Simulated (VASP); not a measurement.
Input of a VASP 6.6.1 run:

INCAR

```
  PREC = Accurate
  ENCUT = 600
  EDIFF = 1E-6
  ISMEAR = 0
  SIGMA = 0.01
  LREAL = False
  LASPH = True
  NELM = 120
  ALGO = Normal
  ISIF = 2
  LWAVE = False
  LCHARG = False
  GGA = PE
  NBANDS = 24
  GGA_COMPAT = False
```

KPOINTS

```
Automatic mesh
0
Gamma
  4 4 4
```

POSCAR

```
Sr2SeO
1.0
    4.1315931181      0.0000000000      0.0000000000
    0.0000000000      4.1315931181      0.0000000000
    0.0000000000      0.0000000000      5.8507434921
O Sr Se
1 2 1
Direct
    0.0000000000      0.0000000000      0.0000000000
    0.0000000000      0.0000000000      0.5000000000
    0.5000000000      0.5000000000      0.0000000000
    0.5000000000      0.5000000000      0.5000000000
```

Potentials or basis: VASP PAW PBE potentials, release 64 (O, Sr_sv, Se).

The run is started by

```bash
$ cat potpaw_PBE.64/O/POTCAR potpaw_PBE.64/Sr_sv/POTCAR potpaw_PBE.64/Se/POTCAR > POTCAR
$ mpirun -np 1 vasp_std > vasp.out
```

Task: Estimate the pressure.

Result: 1.0 GPa.

Task: Predict the band gap on the k mesh.

Result: 1.97 eV.

A k mesh can miss the band edges.

Run time: the PBE single point behind this (4 atoms in its input) took 43 s of wall time on one MPI rank of Intel Xeon 8481C. The host was shared, so the time is rough.
